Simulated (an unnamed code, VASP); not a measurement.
# Li2ClF in VASP and in the unnamed code

```
CELL_PARAMETERS angstrom
1.64380 0.94905 5.26376
-1.64380 0.94905 5.26376
0.00000 -1.89810 5.26376
ATOMIC_POSITIONS crystal
F 0.00000 0.00000 0.00000
Cl 0.50000 0.50000 0.50000
Li 0.26336 0.26336 0.26336
Li 0.73664 0.73664 0.73664
```

Alike in both runs: task single point; functional PBE; k mesh 10 × 10 × 10; occupations fermi-dirac, width 0.02 eV; no spin polarisation.

|  | VASP | unnamed code |
| --- | --- | --- |
| version | VASP 6.6.1 | unnamed code |
| potentials or method | VASP PAW PBE potentials, release 64 (F, Cl, Li_sv) | plane waves, PAW |
| plane-wave cutoff (eV) | 520 | 420 |
| valence electrons in the cell | 20 | 20 |

|  | VASP | unnamed code | unnamed code less VASP |
| --- | --- | --- | --- |
| gap on the k mesh at the Fermi level (eV) | 4.88 | 4.86 | -0.014 |
| rms of the force components (eV/Å) | 0.009 | 0.009 | +0.0006 |

Atom by atom the forces differ by 0.001 eV/Å (rms over components).

Noted on VASP's run: the cutoff is under 1.25 times that of the potentials, so the pressure is a little rough.
